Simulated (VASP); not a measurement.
Write the native input for VASP 6.6.1 that does the following.

```
Task                               : single point
Functional                         : HSE06
Potentials or basis                : VASP PAW PBE potentials, release 64 (In_d, Sb)
Cutoff                             : 520 eV
k mesh                             : 4 × 4 × 4
Occupations                        : fermi-dirac, width 0.05 eV
Spin                               : no spin polarisation
Dipole correction                  : no
Grid for exact exchange (PRECFOCK) : Normal
Further INCAR settings             : ALGO = Normal; EDIFF = 1e-07; NBANDS = 16
Share of exact exchange            : 0.25
Screening parameter                : 0.2079 1/Å
```

The system is InSb (zinc blende type).

```xyz
2
Lattice="0.0000 3.3200 3.3200 3.3200 0.0000 3.3200 3.3200 3.3200 0.0000" Properties=species:S:1:pos:R:3 pbc="T T T"
In    0.0346    0.0346    0.0346
Sb    1.6600    1.6600    1.6600
```

These files were run (other wordings do the same):

POSCAR

```
InSb
1.0
    0.0000000000      3.3200000000      3.3200000000
    3.3200000000      0.0000000000      3.3200000000
    3.3200000000      3.3200000000      0.0000000000
In Sb
1 1
Direct
    0.0052170205      0.0052170205      0.0052170205
    0.2500000000      0.2500000000      0.2500000000
```

INCAR.step1

```
PREC     = Accurate       # precision mode
ENCUT    = 520            # plane-wave cutoff, eV
EDIFF    = 1E-5           # SCF threshold, eV
ISMEAR   = -1             # smearing method
SIGMA    = 0.05           # smearing width, eV
LREAL    = F              # projectors in reciprocal space
LASPH    = T              # aspherical terms in the spheres
NELM     = 60             # most SCF steps
ALGO     = Normal         # electronic algorithm
ISIF     = 2              # what is computed and relaxed
LWAVE    = T              # write WAVECAR
LCHARG   = F              # write CHGCAR
NBANDS   = 16             # bands
GGA      = PE             # functional
```

INCAR.step2

```
PREC     = Accurate       # precision mode
ENCUT    = 520            # plane-wave cutoff, eV
EDIFF    = 1E-7           # SCF threshold, eV
ISMEAR   = -1             # smearing method
SIGMA    = 0.05           # smearing width, eV
LREAL    = F              # projectors in reciprocal space
LASPH    = T              # aspherical terms in the spheres
NELM     = 60             # most SCF steps
ALGO     = Normal         # electronic algorithm
ISIF     = 2              # what is computed and relaxed
LWAVE    = F              # write WAVECAR
LCHARG   = F              # write CHGCAR
GGA      = PE             # functional
LHFCALC  = T              # exact exchange
HFSCREEN = 0.2079         # screening, 1/A
PRECFOCK = Normal       
NBANDS   = 16             # bands
ISTART   = 1
```

KPOINTS

```
regular mesh
0
Gamma
  4 4 4
```

Potentials or basis: VASP PAW PBE potentials, release 64 (In_d, Sb).

Command:

```sh
$ cat potpaw_PBE.64/In_d/POTCAR potpaw_PBE.64/Sb/POTCAR > POTCAR
$ cp INCAR.step1 INCAR
$ mpirun -np 1 vasp_std > vasp.out
$ cp INCAR.step2 INCAR
$ mpirun -np 1 vasp_std > vasp.out
```

Results of the run:

| Quantity | Value |
| --- | --- |
| Pressure | -1.6 GPa |
| Largest force | 0.371 eV/Å |
| Band gap on the k mesh | zero (filled and empty bands touch) |

Caveat: the k points lie up to 0.41 Å⁻¹ apart; the PAW data sets were made with another functional, which shifts forces and pressure a little; spin-orbit coupling is left out, which moves the levels of the heavy elements.

Wall time 16 min on 1 thread of Intel(R) Xeon(R) 6975P-C (Granite Rapids) (shared host), peak memory 0.32 GiB.
